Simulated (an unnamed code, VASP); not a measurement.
Rb3NaH in VASP and in the unnamed code

```xyz
10
Lattice="-0.0017 6.3103 -0.0004 -0.0003 -0.0003 6.3044 12.5923 -0.0027 -0.0005" Properties=species:S:1:pos:R:3 pbc="T T T"
Rb    3.1473    6.3064    3.1524
Rb    9.4440   -0.0070    3.1513
Rb    3.1463    3.1552    0.0004
Rb    9.4451    3.1520   -0.0010
Rb   -0.0014    3.1536    3.1526
Rb    6.2945    3.1541    3.1528
Na    6.2942    6.3102   -0.0022
Na   12.5911    6.3047   -0.0004
H     3.1446    3.1569    3.1482
H     9.4444    3.1615    3.1542
```

Change from the starting cell: cell x2, atoms moved at random (sigma 0.1 Å) and cell strained at random (1.5 %), then relaxed without symmetry.

Alike in both runs: functional PBE; k mesh 4 × 4 × 2; occupations gaussian, width 0.2 eV; no spin polarisation.

The unnamed code relaxed the structure, and its values are those at the end. VASP's run is a single point on that final structure, the one shown.

|  | VASP | unnamed code |
| --- | --- | --- |
| version | VASP 6.6.1 | unnamed code |
| potentials or method | VASP PAW PBE potentials, release 64 (Rb_sv, Na_pv, H) | scalar-relativistic, plane waves, PAW |
| plane-wave cutoff (eV) | 520 | 420 |
| valence electrons in the cell | 70 | 74 |

|  | VASP | unnamed code | unnamed code less VASP |
| --- | --- | --- | --- |
| gap on the k mesh at the Fermi level (eV) | none | none | - |
| pressure (GPa) | 0.0 | 0.0 | +0.01 |

A gap of «none» marks a metal or a gap that the smearing closes. VASP's potentials hold 70 valence electrons a cell and the unnamed code's 74, so a difference there can come from the potentials and not from the codes.

How long it took:

|  | VASP | unnamed code |
| --- | --- | --- |
| wall time | not given | 284 s |
| run on | 1 core | 1 thread |
| processor | Intel Xeon 6975P-C (Granite Rapids) | Arm Neoverse V2 |
| launch command | `mpirun -np 1 vasp_std > vasp.out` | `dft run input.yaml --threads 1 --pin off --max-ram 2048MiB --backend cpu --events-out ev --progress --plain --runs-dir out` |

Each run was timed once on a host shared with other jobs, which can slow it. The unnamed code's time covers its whole relaxation, of 6 steps. The unnamed code was a development build.
